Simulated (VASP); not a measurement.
# SbMo (Fm-3m) in VASP: a series of runs

The runs below take SbMo through single point, with PBEsol.

All numbers are computed with VASP 6.6.1; they aren't measurements. Logs are shortened: lines on timing, memory, paths and dates and some standing lists are left out, and cuts for length are marked.

## Step 1: The cell of the first run

It takes space group Fm-3m (No. 225, cubic). The conventional cell has a = 5.459 Å, b = 5.459 Å, c = 5.459 Å, α = 90.00°, β = 90.00°, γ = 90.00°. Within 3.6 Å of Mo (site symmetry m-3m) lie 6 Sb at 2.73 Å. Sb (site symmetry m-3m) has 6 Mo at 2.73 Å within 3.6 Å.

## Step 2: Single point, PBEsol

INCAR

```
PREC = Accurate ; ENCUT = 500
EDIFF = 1E-6 ; ISMEAR = 0
SIGMA = 0.05 ; LREAL = False
LASPH = True ; NELM = 120
ALGO = Normal ; ISIF = 2
LWAVE = False ; LCHARG = False
GGA = PS ; NBANDS = 16
GGA_COMPAT = False
```

KPOINTS

```
Automatic mesh
0
Gamma
  10 10 10
```

POSCAR

```
SbMo
1.0
    0.0000000000      2.7294892755      2.7294892755
    2.7294892755      0.0000000000      2.7294892755
    2.7294892755      2.7294892755      0.0000000000
Mo Sb
1 1
Direct
    0.5000000000      0.5000000000      0.5000000000
    0.0000000000      0.0000000000      0.0000000000
```

Potentials or basis: VASP PAW PBE potentials, release 64 (Mo_sv, Sb).

The run is started by

```console
> cat potpaw_PBE.64/Mo_sv/POTCAR potpaw_PBE.64/Sb/POTCAR > POTCAR
> mpirun -np 1 vasp_std > vasp.out
```

OUTCAR:

```text
PREC = Accurate
   ENCUT = 500
   EDIFF = 1E-6
   ISMEAR = 0
   LREAL = False
   LASPH = True
   NELM = 120
   ISIF = 2
   GGA = PS

 ion  position               nearest neighbor table
   1  0.500  0.500  0.500-   2 2.73   2 2.73   2 2.73   2 2.73   2 2.73   2 2.73
   2  0.000  0.000  0.000-   1 2.73   1 2.73   1 2.73   1 2.73   1 2.73   1 2.73

  LATTYP: Found a face centered cubic cell.
 ALAT       =     5.4589785510

  Lattice vectors:

 A1 = (   0.0000000000,   2.7294892755,   2.7294892755)
 A2 = (   2.7294892755,   0.0000000000,   2.7294892755)
 A3 = (   2.7294892755,   2.7294892755,   0.0000000000)

Analysis of symmetry for initial positions (statically):
=====================================================================
 Subroutine PRICEL returns:
 Original cell was already a primitive cell.

 Routine SETGRP: Setting up the symmetry group for a
 face centered cubic supercell.

 Subroutine GETGRP returns: Found 48 space group operations
 (whereof 48 operations were pure point group operations)
 out of a pool of 48 trial point group operations.

The static configuration has the point symmetry O_h .

Analysis of symmetry for dynamics (positions and initial velocities):
=====================================================================
 Subroutine PRICEL returns:
 Original cell was already a primitive cell.

 Routine SETGRP: Setting up the symmetry group for a
 face centered cubic supercell.

 Subroutine GETGRP returns: Found 48 space group operations
 (whereof 48 operations were pure point group operations)
 out of a pool of 48 trial point group operations.

The dynamic configuration has the point symmetry O_h .

 Subroutine INISYM returns: Found 48 space group operations
 (whereof 48 operations are pure point group operations),
 and found     1 'primitive' translations

----------------------------------------------------------------------------------------

                                     Primitive cell

  volume of cell :      40.6700

  direct lattice vectors                    reciprocal lattice vectors
     0.000000000  2.729489276  2.729489276    -0.183184453  0.183184453  0.183184453
     2.729489276  0.000000000  2.729489276     0.183184453 -0.183184453  0.183184453
     2.729489276  2.729489276  0.000000000     0.183184453  0.183184453 -0.183184453

  length of vectors
[... 75 lines left out ...]
   ICHARG =      2    charge: 1-file 2-atom 10-const
   ISPIN  =      1    spin polarized calculation?
   LNONCOLLINEAR =      F non collinear calculations
   LSORBIT =      F    spin-orbit coupling
   LASPH  =      T    aspherical Exc in radial PAW
   ENCUT  =  500.0 eV  36.75 Ry    6.06 a.u.   7.04  7.04  7.04*2*pi/ulx,y,z
   NELM   =    120;   NELMIN=  2; NELMDL= -5     # of ELM steps
   EDIFF  = 0.1E-05   stopping-criterion for ELM
   LREAL  =      F    real-space projection
   EDIFFG = 0.1E-04   stopping-criterion for IOM
   NSW    =      0    number of steps for IOM
   IBRION =     -1    ionic relax: 0-MD 1-quasi-New 2-CG
   NFREE  =      0    steps in history (QN), initial steepest desc. (CG)
   ISIF   =      2    stress and relaxation
   ISYM   =      2    0-nonsym 1-usesym 2-fastsym
   POTIM  = 0.5000    time-step for ionic-motion
   TEBEG  =    0.0;   TEEND  =   0.0 temperature during run
   PSTRESS=    0.0 pullay stress
   NELECT =      19.0000    total number of electrons
   NUPDOWN=      -1.0000    fix difference up-down
   EMIN   =  10.00;   EMAX   =-10.00  energy-range for DOS
   EFERMI =   0.00;   METHOD = LEGACY
   ISMEAR =     0;   SIGMA  =   0.05  broadening in eV -4-tet -1-fermi 0-gaus
   EFERMI_NEDOS =   21; number of points for ismear=-14 and -15
   IALGO  =     38    algorithm
   IMIX   =      4    mixing-type and parameters
     AMIX     =   0.40;   BMIX     =  1.00
     AMIX_MAG =   1.60;   BMIX_MAG =  1.00
  volume/ion in A,a.u.               =      20.34       137.23
  Fermi-wavevector in a.u.,A,eV,Ry     =   1.270285  2.400491 21.954701  1.613625
  Thomas-Fermi vector in A             =   2.403281
   LORBIT       =      0    0 simple, 1 ext, 2 COOP (PROOUT), +10 PAW based schemes
   GGA     = PS    functional components
   LHFCALC =     F    Hartree Fock is set to
   AEXX    =    0.0000 exact exchange contribution
   IVDW    =     0    specifies the selected vdW correction
   LEPSILON=     F    determine dielectric tensor
   LRPA    =     F    only Hartree local field effects (RPA)
 non-spin polarized calculation
 Gauss-broadening in eV      SIGMA  =   0.05
  energy-cutoff  :      500.00
  volume of cell :       40.67
 maximum number of plane-waves:      1056
   NGX = 15   NGY = 15   NGZ = 15

 number of electron      19.0000005 magnetization

 Free energy of the ion-electron system (eV)
  ---------------------------------------------------
  ext. energy  EPLUGINS =         0.00000000
  ---------------------------------------------------
  free energy    TOTEN  =       -14.76023657 eV

  energy without entropy =      -14.75677074  energy(sigma->0) =      -14.75850365

 E-fermi :  10.4378     XC(G=0): -11.7065

 val. band max:       10.4328578772   @ k =   0.5000   0.1000   0.0000
 cond. band min:      10.4401017966   @ k =  -0.3000   0.5000   0.2000
 fundamental gap:      0.0072439193
 Fermi energy:        10.4377710587

 k-point     1 :       0.0000    0.0000    0.0000
  band No.  band energies     occupation
      1     -50.3658      2.00000
      2     -24.5247      2.00000
      3     -24.5247      2.00000
      4     -24.5247      2.00000
      5      -1.7261      2.00000
      6       8.9740      2.00000
[... 433 lines left out ...]
      3     -24.5443      2.00000
      4     -24.5427      2.00000
      5       0.0986      2.00000
      6       5.5875      2.00000
[... 8 lines left out ...]
     15      18.9728      0.00000
     16      21.1822      0.00000

 [... further k-points ...]
[... 5 lines left out ...]
  --------------------------------------------------------------------------------------
  -------------------------------------------------------------------------------------
  Total       -0.1462457     -0.1462457     -0.1462457      0.0000000      0.0000000     -0.0000000
  in kB       -5.7612866     -5.7612866     -5.7612866      0.0000000      0.0000000     -0.0000000
  external PRESSURE =      -5.7612866 kB  Pullay stress =       0.0000000 kB

 VOLUME and BASIS-vectors are now :
 -----------------------------------------------------------------------------
  energy-cutoff  :      500.00
  volume of cell :       40.67
      direct lattice vectors                 reciprocal lattice vectors
     0.000000000  2.729489276  2.729489276    -0.183184453  0.183184453  0.183184453
     2.729489276  0.000000000  2.729489276     0.183184453 -0.183184453  0.183184453
     2.729489276  2.729489276  0.000000000     0.183184453  0.183184453 -0.183184453

 POSITION                                       TOTAL-FORCE (eV/Angst)
 -----------------------------------------------------------------------------------
      2.72949      2.72949      2.72949         0.000000      0.000000      0.000000
      0.00000      0.00000      0.00000        -0.000000     -0.000000     -0.000000
 -----------------------------------------------------------------------------------
    total drift:                                0.000000      0.000000      0.000000

  FREE ENERGIE OF THE ION-ELECTRON SYSTEM (eV)
  ---------------------------------------------------
  free  energy   TOTEN  =       -14.7602365727 eV

  energy  without entropy=      -14.7567707373  energy(sigma->0) =      -14.75850365
```

Wall time 26 s (1 thread of Intel Xeon 8481C, shared host); peak memory 0.17 GiB.

What came out:

```
Free energy            : -14.7602 eV
Pressure               : -0.6 GPa
Band gap on the k mesh : zero (an odd number of electrons rules out a gap without spin polarisation)
```

Caveat: the PAW data sets were made with another functional, which shifts forces and pressure a little; spin-orbit coupling is left out, which moves the levels of the heavy elements; an odd number of electrons without spin polarisation forces a metal; a magnetic or distorted state may lie lower.

## Step 3: Single point, PBEsol (20.24 Å³/atom)

This run uses another cell than the first one, of 20.24 Å³/atom.

INCAR is that of step 2.

KPOINTS is that of step 2.

POSCAR

```
SbMo
1.0
    0.0000000000      2.7253349091      2.7253349091
    2.7253349091      0.0000000000      2.7253349091
    2.7253349091      2.7253349091      0.0000000000
Mo Sb
1 1
Direct
    0.5000000000      0.5000000000      0.5000000000
    0.0000000000      0.0000000000      0.0000000000
```

Potentials or basis: VASP PAW PBE potentials, release 64 (Mo_sv, Sb).

The run is started by

```console
> cat potpaw_PBE.64/Mo_sv/POTCAR potpaw_PBE.64/Sb/POTCAR > POTCAR
> mpirun -np 1 vasp_std > vasp.out
```

Run time: 22 s. Hardware: 1 thread of Intel Xeon (Emerald Rapids), shared host; peak memory 0.17 GiB.

The run converged. Its results:

```yaml
Free_energy: -14.7605 eV
Pressure: 0.1 GPa
Band_gap_on_the_k_mesh: zero (an odd number of electrons rules out a gap without spin polarisation)
```

Levels at points of the mesh, in eV from the Fermi level:
```csv
k point,band 7,band 8,band 9,band 10,band 11,band 12,band 13,band 14
"(0.00, 0.00, 0.00)",-1.47,-1.47,-1.00,-1.00,1.26,1.26,1.26,6.89
"(0.50, 0.00, 0.00)",-3.75,-3.75,-0.04,-0.04,0.71,3.94,6.40,6.40
"(0.50, 0.50, 0.00)",-2.88,-1.34,-1.34,-0.31,0.53,0.53,1.59,4.20
```

Caveat: the PAW data sets were made with another functional, which shifts forces and pressure a little; spin-orbit coupling is left out, which moves the levels of the heavy elements; an odd number of electrons without spin polarisation forces a metal; a magnetic or distorted state may lie lower.
